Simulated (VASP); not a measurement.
**BaTiO3: single point with LDA+U**

Crystal: BaTiO3.

```xyz
10
Lattice="2.8277 -4.8977 0.0000 5.6553 0.0000 0.0000 2.8277 -1.6326 4.6355" Properties=species:S:1:pos:R:3 pbc="T T T"
Ba   10.8219   -6.0849    4.5142
Ba    6.3212   -3.3977    1.6175
Ti    8.6164   -5.4670    3.6268
Ti    2.7140   -1.6689    1.6036
O     5.6050   -2.0669    4.3690
O     2.8624   -3.1692    1.6723
O     4.0835   -3.1010    0.0907
O     4.2978   -5.1345    2.6004
O     7.1689   -2.5577    0.2453
O     6.8900   -4.9010    2.5414
```

- Program: VASP 6.6.1
- Task: single point
- Functional: LDA
- Potentials or basis: VASP PAW LDA potentials, release 64 (Ba_sv, Ti_sv, O)
- Cutoff: 600 eV
- k mesh: 6 × 6 × 6
- Occupations: fermi-dirac, width 0.05 eV
- Spin: no spin polarisation
- Hubbard terms: Ti d U = 5.0 eV
- Dipole correction: no
- Further INCAR settings: ALGO = Normal; EDIFF = 1e-06; NBANDS = 51

```yaml
Pressure: 71.4 GPa
Largest_force: 25.495 eV/Å
Band_gap_on_the_k_mesh: 0.68 eV (least direct gap 0.80 eV)
```

Forces on the atoms (eV/Å):
```
Ba   11.074 -11.226  -1.506
Ba  -21.873   4.393  12.340
Ti  -10.843   6.060  -1.852
Ti    2.410  13.070  -5.255
O    -0.553  -3.720   1.613
O     5.251  -8.896   8.145
O     4.719   2.506  -0.087
O     1.905  -1.001  -5.360
O     2.770  12.756 -11.881
O     5.139 -13.942   3.843
```

Stress tensor (GPa, compression positive):
```
 65.42  -2.85 -10.53
 -2.85  78.13 -27.29
-10.53 -27.29  70.64
```

Levels at points of the mesh, in eV from the valence-band top:
```csv
k point,band 36,band 37,band 38,band 39,band 40,band 41,band 42,band 43,band 44,band 45
"(0.00, 0.00, 0.00)",-2.62,-2.20,-1.29,-0.52,-0.13,0.83,1.20,1.33,1.88,2.32
"(0.50, 0.00, 0.00)",-2.49,-2.22,-1.54,-0.84,-0.22,0.68,1.09,1.54,1.85,2.24
"(0.00, 0.50, 0.00)",-2.46,-2.10,-1.38,-0.18,0.00,0.84,1.12,1.59,1.89,2.16
"(0.50, 0.50, 0.50)",-2.56,-2.51,-1.28,-0.58,-0.06,0.78,1.16,1.45,1.96,2.22
"(0.50, 0.50, 0.00)",-2.78,-2.33,-1.34,-0.48,-0.20,0.97,1.19,1.55,2.04,2.57
"(0.00, 0.50, 0.50)",-2.45,-2.01,-1.46,-0.67,-0.25,1.08,1.33,1.57,2.05,2.37
"(0.50, 0.00, 0.50)",-2.46,-1.94,-1.74,-0.94,-0.28,0.92,1.33,1.35,1.81,2.25
"(0.00, 0.00, 0.50)",-2.47,-1.84,-1.59,-0.80,-0.31,1.09,1.29,1.54,1.87,2.30
```

Eigenvalues of the final occupation matrices:
```
    site  spin  trace               eigenvalues
site 3 d     1   1.06  0.11 0.15 0.19 0.29 0.31
site 3 d     2   1.06  0.11 0.15 0.19 0.29 0.31
site 4 d     1   1.10  0.07 0.13 0.18 0.25 0.47
site 4 d     2   1.10  0.07 0.13 0.18 0.25 0.47
```

It took 9.1 min on 4 MPI ranks on Oxide Virtual Turin-like Processor (shared host), peak memory 0.77 GiB a rank.

Caveat: atoms lie so close that the PAW spheres overlap strongly, which falsifies energies and pressures; the stress differs along the axes, from 65 to 78 GPa; spin-orbit coupling is left out, which moves the levels of the heavy elements; forces of over 1 eV/Å act on the atoms, so gaps and moduli don't describe the material at rest. A k mesh can miss the band edges.
